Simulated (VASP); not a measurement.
# ReBi3 (Pm-3m) in VASP: notebook

ReBi3 is run at these levels: PBE; tasks: single point, relaxation of cell and atoms.

All numbers are computed with VASP 6.6.1; they aren't measurements. Logs are shortened: lines on timing, memory, paths and dates and some standing lists are left out, and cuts for length are marked.

### 1 The cell of the first run

It takes space group Pm-3m (No. 221, cubic). The conventional cell has a = 4.706 Å, b = 4.706 Å, c = 4.706 Å, α = 90.00°, β = 90.00°, γ = 90.00°. Within 4.4 Å of Re (site symmetry m-3m) lie 12 Bi at 3.33 Å. Within 4.4 Å of Bi (site symmetry 4/mmm) lie 4 Re at 3.33 Å and 8 Bi at 3.33 Å.

### 2 Single point, PBE

Contents of INCAR:

```
PREC = Accurate
ENCUT = 520
EDIFF = 1E-6
ISMEAR = 0
SIGMA = 0.1
LREAL = F
LASPH = T
NELM = 100
ALGO = Fast
ISIF = 2
LWAVE = F
LCHARG = F
GGA = PE
NBANDS = 34
```

Contents of KPOINTS:

```
regular mesh
0
Gamma
  4 4 4
```

Contents of POSCAR:

```
ReBi3
1.0
    4.7061216098      0.0000000000      0.0000000000
    0.0000000000      4.7061216098      0.0000000000
    0.0000000000      0.0000000000      4.7061216098
Re Bi
1 3
Direct
    0.0000000000      0.0000000000      0.0000000000
    0.0000000000      0.5000000000      0.5000000000
    0.5000000000      0.0000000000      0.5000000000
    0.5000000000      0.5000000000      0.0000000000
```

Potentials or basis: VASP PAW PBE potentials, release 64 (Re, Bi_d).

Started as:

```
cat potpaw_PBE.64/Re/POTCAR potpaw_PBE.64/Bi_d/POTCAR > POTCAR
mpirun -np 1 vasp_std > vasp.out
```

OUTCAR:

```text
PREC = Accurate
   ENCUT = 520
   EDIFF = 1E-6
   ISMEAR = 0
   LREAL = F
   LASPH = T
   NELM = 100
   ISIF = 2
   GGA = PE

 ion  position               nearest neighbor table
   1  0.000  0.000  0.000-   2 3.33   3 3.33   4 3.33   2 3.33   3 3.33   2 3.33   4 3.33   2 3.33
                             3 3.33   4 3.33   3 3.33   4 3.33
   2  0.000  0.500  0.500-   1 3.33   3 3.33   4 3.33   1 3.33   4 3.33   1 3.33   3 3.33   1 3.33
                             3 3.33   4 3.33   4 3.33   3 3.33
   3  0.500  0.000  0.500-   1 3.33   2 3.33   4 3.33   1 3.33   4 3.33   2 3.33   4 3.33   4 3.33
                             1 3.33   2 3.33   1 3.33   2 3.33
   4  0.500  0.500  0.000-   1 3.33   2 3.33   3 3.33   2 3.33   3 3.33   1 3.33   3 3.33   3 3.33
                             1 3.33   2 3.33   2 3.33   1 3.33

  LATTYP: Found a simple cubic cell.
 ALAT       =     4.7061216098

  Lattice vectors:

 A1 = (   4.7061216098,   0.0000000000,   0.0000000000)
 A2 = (   0.0000000000,   4.7061216098,   0.0000000000)
 A3 = (   0.0000000000,   0.0000000000,   4.7061216098)

Analysis of symmetry for initial positions (statically):
=====================================================================
 Subroutine PRICEL returns:
 Original cell was already a primitive cell.

 Routine SETGRP: Setting up the symmetry group for a
 simple cubic supercell.

 Subroutine GETGRP returns: Found 48 space group operations
 (whereof 48 operations were pure point group operations)
 out of a pool of 48 trial point group operations.

The static configuration has the point symmetry O_h .

Analysis of symmetry for dynamics (positions and initial velocities):
=====================================================================
 Subroutine PRICEL returns:
 Original cell was already a primitive cell.

 Routine SETGRP: Setting up the symmetry group for a
 simple cubic supercell.

 Subroutine GETGRP returns: Found 48 space group operations
 (whereof 48 operations were pure point group operations)
 out of a pool of 48 trial point group operations.

The dynamic configuration has the point symmetry O_h .

 Subroutine INISYM returns: Found 48 space group operations
 (whereof 48 operations are pure point group operations),
 and found     1 'primitive' translations

----------------------------------------------------------------------------------------

                                     Primitive cell

  volume of cell :     104.2292

  direct lattice vectors                    reciprocal lattice vectors
     4.706121610  0.000000000  0.000000000     0.212489197  0.000000000  0.000000000
     0.000000000  4.706121610  0.000000000     0.000000000  0.212489197  0.000000000
     0.000000000  0.000000000  4.706121610     0.000000000  0.000000000  0.212489197

  length of vectors
     4.706121610  4.706121610  4.706121610     0.212489197  0.212489197  0.212489197

  position of ions in fractional coordinates (direct lattice)
     0.000000000  0.000000000  0.000000000
     0.000000000  0.500000000  0.500000000
     0.500000000  0.000000000  0.500000000
     0.500000000  0.500000000  0.000000000

  ion indices of the primitive-cell ions
   primitive index   ion index
                 1           1
                 2           2
                 3           3
                 4           4

----------------------------------------------------------------------------------------

 KPOINTS: regular mesh

Automatic generation of k-mesh.
 Grid dimensions read from file:
 generate k-points for:    4    4    4

 Generating k-lattice:

  Cartesian coordinates                     Fractional coordinates (reciprocal lattice)
     0.053122299  0.000000000  0.000000000     0.250000000  0.000000000  0.000000000
     0.000000000  0.053122299  0.000000000     0.000000000  0.250000000  0.000000000
     0.000000000  0.000000000  0.053122299     0.000000000  0.000000000  0.250000000

  Length of vectors
     0.053122299  0.053122299  0.053122299

  Shift w.r.t. Gamma in fractional coordinates (k-lattice)
     0.000000000  0.000000000  0.000000000

 Subroutine IBZKPT returns following result:
 ===========================================

 Found     10 irreducible k-points:

 Following reciprocal coordinates:
            Coordinates               Weight
  0.000000  0.000000  0.000000      1.000000
  0.250000  0.000000  0.000000      6.000000
  0.500000  0.000000  0.000000      3.000000
  0.250000  0.250000  0.000000     12.000000
  0.500000  0.250000  0.000000     12.000000
  0.500000  0.500000  0.000000      3.000000
  0.250000  0.250000  0.250000      8.000000
  0.500000  0.250000  0.250000     12.000000
  0.500000  0.500000  0.250000      6.000000
  0.500000  0.500000  0.500000      1.000000
   k-points           NKPTS =     10   k-points in BZ     NKDIM =     10   number of bands    NBANDS=     34
   number of dos      NEDOS =    301   number of ions     NIONS =      4
   total plane-waves  NPLWV =  46656
   dimension x,y,z NGX =    36 NGY =   36 NGZ =   36
   dimension x,y,z NGXF=    72 NGYF=   72 NGZF=   72
   ions per type =               1   3
   NGX,Y,Z   is equivalent  to a cutoff of  12.72, 12.72, 12.72 a.u.
   NGXF,Y,Z  is equivalent  to a cutoff of  25.43, 25.43, 25.43 a.u.
 SYSTEM =  unknown system
   PREC   = accura    normal or accurate (medium, high low for compatibility)
   ISTART =      0    job   : 0-new  1-cont  2-samecut
   ICHARG =      2    charge: 1-file 2-atom 10-const
   ISPIN  =      1    spin polarized calculation?
   LNONCOLLINEAR =      F non collinear calculations
   LSORBIT =      F    spin-orbit coupling
   LASPH  =      T    aspherical Exc in radial PAW
   ENCUT  =  520.0 eV  38.22 Ry    6.18 a.u.   8.75  8.75  8.75*2*pi/ulx,y,z
   NELM   =    100;   NELMIN=  2; NELMDL= -5     # of ELM steps
   EDIFF  = 0.1E-05   stopping-criterion for ELM
   LREAL  =      F    real-space projection
   EDIFFG = 0.1E-04   stopping-criterion for IOM
   NSW    =      0    number of steps for IOM
   IBRION =     -1    ionic relax: 0-MD 1-quasi-New 2-CG
   NFREE  =      0    steps in history (QN), initial steepest desc. (CG)
   ISIF   =      2    stress and relaxation
   ISYM   =      2    0-nonsym 1-usesym 2-fastsym
   POTIM  = 0.5000    time-step for ionic-motion
   TEBEG  =    0.0;   TEEND  =   0.0 temperature during run
   PSTRESS=    0.0 pullay stress
   NELECT =      52.0000    total number of electrons
   NUPDOWN=      -1.0000    fix difference up-down
   EMIN   =  10.00;   EMAX   =-10.00  energy-range for DOS
   EFERMI =   0.00;   METHOD = LEGACY
   ISMEAR =     0;   SIGMA  =   0.10  broadening in eV -4-tet -1-fermi 0-gaus
   EFERMI_NEDOS =   21; number of points for ismear=-14 and -15
   IALGO  =     68    algorithm
   IMIX   =      4    mixing-type and parameters
     AMIX     =   0.40;   BMIX     =  1.00
     AMIX_MAG =   1.60;   BMIX_MAG =  1.00
  volume/ion in A,a.u.               =      26.06       175.84
  Fermi-wavevector in a.u.,A,eV,Ry     =   1.298413  2.453644 22.937734  1.685876
  Thomas-Fermi vector in A             =   2.429743
   LORBIT       =      0    0 simple, 1 ext, 2 COOP (PROOUT), +10 PAW based schemes
   GGA     = PE    functional components
   LHFCALC =     F    Hartree Fock is set to
   AEXX    =    0.0000 exact exchange contribution
   IVDW    =     0    specifies the selected vdW correction
   LEPSILON=     F    determine dielectric tensor
   LRPA    =     F    only Hartree local field effects (RPA)
 non-spin polarized calculation
 RMM-DIIS sequential band-by-band and
 Gauss-broadening in eV      SIGMA  =   0.10
  energy-cutoff  :      520.00
  volume of cell :      104.23
 maximum number of plane-waves:      2832
 NGX is ok and might be reduce to    36

 number of electron      51.9999981 magnetization

 Free energy of the ion-electron system (eV)
  ---------------------------------------------------
  ext. energy  EPLUGINS =         0.00000000
  ---------------------------------------------------
  free energy    TOTEN  =       -19.77847039 eV

  energy without entropy =      -19.73124778  energy(sigma->0) =      -19.75485908

 E-fermi :   8.1930     XC(G=0): -11.0490

 val. band max:        8.1762858582   @ k =   0.5000   0.2500   0.0000
 cond. band min:       8.2053144235   @ k =   0.5000   0.5000   0.5000
 fundamental gap:      0.0290285653
 Fermi energy:         8.1929981073

 k-point     1 :       0.0000    0.0000    0.0000
  band No.  band energies     occupation
      1     -14.8530      2.00000
      2     -14.8530      2.00000
      3     -14.8530      2.00000
      4     -14.8315      2.00000
      5     -14.6736      2.00000
      6     -14.6736      2.00000
[... 26 lines left out ...]
     33      11.3419      0.00000
     34      14.5899      0.00000

 k-point     2 :       0.2500    0.0000    0.0000
  band No.  band energies     occupation
      1     -14.8483      2.00000
      2     -14.8025      2.00000
      3     -14.8025      2.00000
      4     -14.8002      2.00000
      5     -14.6701      2.00000
      6     -14.6462      2.00000
[... 26 lines left out ...]
     33      11.1712      0.00000
     34      15.3562      0.00000

 k-point     3 :       0.5000    0.0000    0.0000
  band No.  band energies     occupation
      1     -14.8434      2.00000
      2     -14.7524      2.00000
      3     -14.6833      2.00000
      4     -14.6833      2.00000
      5     -14.6702      2.00000
      6     -14.6702      2.00000
[... 26 lines left out ...]
     33      12.6234      0.00000
     34      13.0528      0.00000

 k-point     4 :       0.2500    0.2500    0.0000
  band No.  band energies     occupation
      1     -14.8099      2.00000
      2     -14.7960      2.00000
      3     -14.7873      2.00000
      4     -14.7555      2.00000
      5     -14.6673      2.00000
      6     -14.6338      2.00000
[... 26 lines left out ...]
     33      11.7173      0.00000
     34      15.1289      0.00000

 k-point     5 :       0.5000    0.2500    0.0000
  band No.  band energies     occupation
      1     -14.7977      2.00000
      2     -14.7457      2.00000
      3     -14.7275      2.00000
      4     -14.6966      2.00000
      5     -14.6777      2.00000
      6     -14.6701      2.00000
[... 26 lines left out ...]
     33      12.3891      0.00000
     34      13.8374      0.00000

 k-point     6 :       0.5000    0.5000    0.0000
  band No.  band energies     occupation
      1     -14.7524      2.00000
      2     -14.7524      2.00000
      3     -14.7165      2.00000
      4     -14.6737      2.00000
      5     -14.6698      2.00000
      6     -14.6698      2.00000
[... 26 lines left out ...]
     33      12.6039      0.00000
     34      14.0095      0.00000

 k-point     7 :       0.2500    0.2500    0.2500
  band No.  band energies     occupation
      1     -14.8091      2.00000
      2     -14.7723      2.00000
      3     -14.7723      2.00000
      4     -14.7263      2.00000
      5     -14.6620      2.00000
      6     -14.6620      2.00000
[... 26 lines left out ...]
     33      12.6417      0.00000
     34      12.6421      0.00000

 k-point     8 :       0.5000    0.2500    0.2500
  band No.  band energies     occupation
      1     -14.7898      2.00000
      2     -14.7384      2.00000
      3     -14.7320      2.00000
      4     -14.7180      2.00000
      5     -14.7107      2.00000
      6     -14.6748      2.00000
[... 26 lines left out ...]
     33      12.6060      0.00000
     34      15.0606      0.00000

 k-point     9 :       0.5000    0.5000    0.2500
  band No.  band energies     occupation
      1     -14.7597      2.00000
      2     -14.7597      2.00000
      3     -14.7533      2.00000
      4     -14.7139      2.00000
      5     -14.7139      2.00000
      6     -14.6932      2.00000
[... 26 lines left out ...]
     33      13.5587      0.00000
     34      16.0367      0.00000

 k-point    10 :       0.5000    0.5000    0.5000
  band No.  band energies     occupation
      1     -14.7748      2.00000
      2     -14.7748      2.00000
      3     -14.7748      2.00000
      4     -14.7274      2.00000
      5     -14.7274      2.00000
      6     -14.7274      2.00000
[... 26 lines left out ...]
     33      13.1765      0.00000
     34      17.4361      0.00000

------------------------ aborting loop because EDIFF is reached ----------------------------------------

  FORCE on cell =-STRESS in cart. coord.  units (eV):
  Direction    XX          YY          ZZ          XY          YZ          ZX
  --------------------------------------------------------------------------------------
  -------------------------------------------------------------------------------------
  Total       -0.7123811     -0.7123811     -0.7123811     -0.0000000      0.0000000     -0.0000000
  in kB      -10.9504891    -10.9504891    -10.9504891     -0.0000000      0.0000000     -0.0000000
  external PRESSURE =     -10.9504891 kB  Pullay stress =       0.0000000 kB

 VOLUME and BASIS-vectors are now :
 -----------------------------------------------------------------------------
  energy-cutoff  :      520.00
  volume of cell :      104.23
      direct lattice vectors                 reciprocal lattice vectors
     4.706121610  0.000000000  0.000000000     0.212489197  0.000000000  0.000000000
     0.000000000  4.706121610  0.000000000     0.000000000  0.212489197  0.000000000
     0.000000000  0.000000000  4.706121610     0.000000000  0.000000000  0.212489197

 POSITION                                       TOTAL-FORCE (eV/Angst)
 -----------------------------------------------------------------------------------
      0.00000      0.00000      0.00000         0.000000      0.000000      0.000000
      0.00000      2.35306      2.35306         0.000000      0.000000      0.000000
      2.35306      0.00000      2.35306         0.000000      0.000000      0.000000
      2.35306      2.35306      0.00000         0.000000      0.000000      0.000000
 -----------------------------------------------------------------------------------
    total drift:                                0.000000      0.000000      0.000000

  FREE ENERGIE OF THE ION-ELECTRON SYSTEM (eV)
  ---------------------------------------------------
  free  energy   TOTEN  =       -19.7784703904 eV

  energy  without entropy=      -19.7312477772  energy(sigma->0) =      -19.75485908
```

Run time: 69 s. Hardware: 1 thread of AMD EPYC 7R43 (Zen 3), shared host; peak memory 0.17 GiB.

What came out:

```
Free energy            : -19.7785 eV
Pressure               : -1.1 GPa
Band gap on the k mesh : zero (bands 26 and 27 overlap by 0.60 eV)
```

Caveat: spin-orbit coupling is left out, which moves the levels of the heavy elements.

(Part 1 of 2 ends here.)

The gap in the log of VASP goes by the Fermi energy; the results here count the filled bands.